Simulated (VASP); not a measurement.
Here is a VASP 6.6.1 calculation.

The input INCAR:

```
PREC     = Accurate       # precision mode
ENCUT    = 600            # plane-wave cutoff, eV
EDIFF    = 1E-6           # SCF threshold, eV
ISMEAR   = 0              # smearing method
SIGMA    = 0.05           # smearing width, eV
LREAL    = F              # projectors in reciprocal space
LASPH    = T              # aspherical terms in the spheres
NELM     = 120            # most SCF steps
ALGO     = Normal         # electronic algorithm
ISIF     = 2              # what is computed and relaxed
LWAVE    = F              # write WAVECAR
LCHARG   = T              # write CHGCAR
GGA      = CA             # functional
LELF     = T              # ELF
LVHAR    = T            
NBANDS   = 30             # bands
GGA_COMPAT= F
```

Contents of KPOINTS:

```
regular mesh
0
Gamma
  4 4 4
```

The input POSCAR:

```
BiAuO3
1.0
    4.1121732314      0.0000000000      0.0000000000
    0.0000000000      4.1121732314      0.0000000000
    0.0000000000      0.0000000000      4.1121732314
Au Bi O
1 1 3
Direct
    0.0000000000      0.0000000000      0.0000000000
    0.5000000000      0.5000000000      0.5000000000
    0.5000000000      0.5000000000      0.0000000000
    0.5000000000      0.0000000000      0.5000000000
    0.0000000000      0.5000000000      0.5000000000
```

Potentials or basis: VASP PAW LDA potentials, release 64 (Au, Bi_d, O).

The run is started by

```bash
$ cat potpaw_LDA.64/Au/POTCAR potpaw_LDA.64/Bi_d/POTCAR potpaw_LDA.64/O/POTCAR > POTCAR
$ mpirun -np 1 vasp_std > vasp.out
```

What does it give for the pressure?

-0.4 GPa.

What does it give for the band gap on the k mesh?

Zero (bands 22 and 23 overlap by 1.36 eV).

Caveat: the k points lie up to 0.38 Å⁻¹ apart, too coarse for converged energies and pressures of a metal; spin-orbit coupling is left out, which moves the levels of the heavy elements.

Time and hardware: the LDA single point behind this (5 atoms in its input) took 18 s of wall time on one MPI rank of Intel Xeon 8481C. The host was shared with other jobs.
